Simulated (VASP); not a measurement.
GeSe: single point with PBE+D3(BJ)

The system is GeSe, a slab with vacuum.

```
CELL_PARAMETERS angstrom
4.24683 0.00000 0.00000
0.00000 3.95577 0.00000
0.00000 0.00000 22.59539
ATOMIC_POSITIONS crystal
Ge 0.07128 0.25000 0.55366
Ge 0.57129 0.75000 0.44634
Se 0.48872 0.75000 0.55743
Se 0.98871 0.25000 0.44257
```

| Quantity | Value |
| --- | --- |
| Program | VASP 6.6.1 |
| Task | single point |
| Functional | PBE |
| Dispersion | D3(BJ) |
| Potentials or basis | VASP PAW PBE potentials, release 64 (Ge_d, Se) |
| Cutoff | 410 eV |
| k mesh | 6 × 7 × 1 |
| Occupations | gaussian, width 0.05 eV |
| Spin | no spin polarisation |

| Quantity | Value |
| --- | --- |
| Largest force | 0.018 eV/Å |
| Band gap on the k mesh | 1.30 eV (least direct gap 1.58 eV) |
| Dispersion energy per atom | -0.236 eV |

Forces in eV/Å, atoms in the order of the input:
```
Ge  -0.007  0.000  0.009
Ge  -0.007  0.000 -0.009
Se   0.007  0.000  0.016
Se   0.007  0.000 -0.016
```

Levels at points of the mesh, in eV from the valence-band top:
```tsv
k point	band 17	band 18	band 19	band 20	band 21	band 22	band 23	band 24
(0.00, 0.00, 0.00)	-3.10	-1.74	-1.70	-0.61	1.72	2.97	3.66	4.22
(0.50, 0.00, 0.00)	-1.81	-1.81	-0.28	-0.28	1.75	1.75	2.40	2.40
```

It took 6 min on 1 thread of Intel Xeon 8259CL, on a shared host, peak memory 0.4 GiB.
